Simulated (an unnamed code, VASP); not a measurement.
Two plane-wave programs on Be2C

Contents of INCAR:

```
ALGO     = Normal         # electronic algorithm
EDIFF    = 1E-6           # SCF threshold, eV
ENCUT    = 600            # plane-wave cutoff, eV
GGA      = PE             # functional
GGA_COMPAT= False        
ISIF     = 2              # what is computed and relaxed
ISMEAR   = 0              # smearing method
IVDW     = 12             # dispersion correction
LASPH    = True           # aspherical terms in the spheres
LCHARG   = False          # write CHGCAR
LREAL    = False          # projectors in reciprocal space
LWAVE    = False          # write WAVECAR
NBANDS   = 11             # bands
NELM     = 120            # most SCF steps
PREC     = Accurate       # precision mode
SIGMA    = 0.05           # smearing width, eV
```

Contents of KPOINTS:

```
k-points
0
Gamma
  10 10 10
```

The input POSCAR:

```
Be2C
1.0
    0.0000000000      2.1270913382      2.1270913382
    2.1270913382      0.0000000000      2.1270913382
    2.1270913382      2.1270913382      0.0000000000
Be C
2 1
Direct
    0.2500000000      0.2500000000      0.2500000000
    0.7500000000      0.7500000000      0.7500000000
    0.0000000000      0.0000000000      0.0000000000
```

Input for the unnamed code:

```yaml
crystal:
  lattice:
    - [0.0, 2.1270913382, 2.1270913382]
    - [2.1270913382, 0.0, 2.1270913382]
    - [2.1270913382, 2.1270913382, 0.0]
  atoms:
    - { symbol: Be, position: [0.25, 0.25, 0.25] }
    - { symbol: Be, position: [0.75, 0.75, 0.75] }
    - { symbol: C, position: [0.0, 0.0, 0.0] }
basis:
  ecutwfc: 420
  ecutrho_ratio: 4
kpoints:
  mp_grid: { grid: [10, 10, 10] }
hamiltonian:
  xc: pbe
  dispersion: d3bj
scf:
  occupations: { method: gaussian, width: 0.05 }
output:
  forces: true
  stress: true
  eigenvalues: true
```

Alike in both runs: task single point; functional PBE; dispersion D3(BJ); k mesh 10 × 10 × 10; occupations gaussian, width 0.05 eV; no spin polarisation.

|  | VASP | unnamed code |
| --- | --- | --- |
| version | VASP 6.6.1 | unnamed code |
| potentials or method | VASP PAW PBE potentials, release 64 (Be, C) | scalar-relativistic, plane waves, PAW |
| plane-wave cutoff (eV) | 600 | 420 |
| valence electrons in the cell | 8 | 8 |

|  | VASP | unnamed code | unnamed code less VASP |
| --- | --- | --- | --- |
| gap on the k mesh at the Fermi level (eV) | 1.18 | 1.19 | +0.012 |
| least direct gap on the mesh (eV) | 4.23 | 4.23 | +0.008 |
| pressure (GPa) | 3.4 | 3.1 | -0.29 |

Time and hardware:

|  | unnamed code | VASP |
| --- | --- | --- |
| wall time | 0.4 s | not given |
| run on | 4 threads | 1 core |
| processor | Arm Neoverse V1 | Intel Xeon 8259CL |
| launch command | `dft run input.yaml --threads 4 --pin off --max-ram 8192MiB --backend cpu --events-out ev --progress --plain --runs-dir out` | `mpirun -np 1 vasp_std > vasp.out` |

Each time is that of a single run on a host shared with other jobs, which can slow it. A run may also have computed things that aren't shown. The unnamed code was a development build.
